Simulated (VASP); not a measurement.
Input of a VASP 6.6.1 run:

File INCAR:

```
PREC     = Accurate       # precision mode
ENCUT    = 520            # plane-wave cutoff, eV
EDIFF    = 1E-7           # SCF threshold, eV
ISMEAR   = 0              # smearing method
SIGMA    = 0.1            # smearing width, eV
LREAL    = Auto         
LASPH    = True           # aspherical terms in the spheres
NELM     = 60             # most SCF steps
ALGO     = Normal         # electronic algorithm
ISIF     = 2              # what is computed and relaxed
LWAVE    = False          # write WAVECAR
LCHARG   = False          # write CHGCAR
GGA      = PE             # functional
NBANDS   = 56             # bands
```

Contents of KPOINTS:

```
regular mesh
0
Gamma
  3 3 2
```

File POSCAR:

```
Be3CdO4
1.0
    4.5228209895      0.0001324973     -0.0000348926
   -2.2613810316      3.9569854135      0.0000531727
    0.0000341450      0.0004877906      8.6581154126
Be Cd O
6 2 8
Direct
   -0.0276527319     -0.0000047765      0.9999876051
    0.6709617438      0.3331516962      0.9282169575
    0.3377926709      0.6668200795      0.0717767654
    0.9723247164      0.0000227288      0.5000232278
    0.3377815400      0.6668508462      0.4282331171
    0.6709631683      0.3331771698      0.5717834168
    0.3398086062      0.7050718105      0.7500122002
    0.6347295799      0.2949285939      0.2499919213
    0.6369186133      0.6685236506      0.9586510082
   -0.0316242473      0.3314424694      1.0413417212
    0.3132015533      0.9999689766     -0.0000411737
    0.6368766424      0.6685513847      0.5413552990
   -0.0316499314      0.3314821118      0.4586691078
    0.3131957310      1.0000272700      0.4999986071
    0.7635581123      0.3006794151      0.7500009937
    0.4628142326      0.6993065732      0.2499992253
```

Potentials or basis: VASP PAW PBE potentials, release 64 (Be, Cd, O).

Launch:

```console
$ cat potpaw_PBE.64/Be/POTCAR potpaw_PBE.64/Cd/POTCAR potpaw_PBE.64/O/POTCAR > POTCAR
$ mpirun -np 1 vasp_std > vasp.out
```

Q: What does it give for the pressure?

A: 0.5 GPa.

Q: Predict the largest force.

A: 0.049 eV/Å.

Q: Estimate the band gap on the k mesh.

A: 2.03 eV (least direct gap 2.18 eV).

Stress tensor (GPa, compression positive):
```
0.55 0.00 0.00
0.00 0.49 0.00
0.00 0.00 0.58
```

Caveat: the k points lie up to 0.53 Å⁻¹ apart. A k mesh can miss the band edges.

Run time: the PBE single point behind this (16 atoms in its input) took 7.6 min of wall time on one MPI rank of AMD EPYC 7571. The host was shared with other jobs.
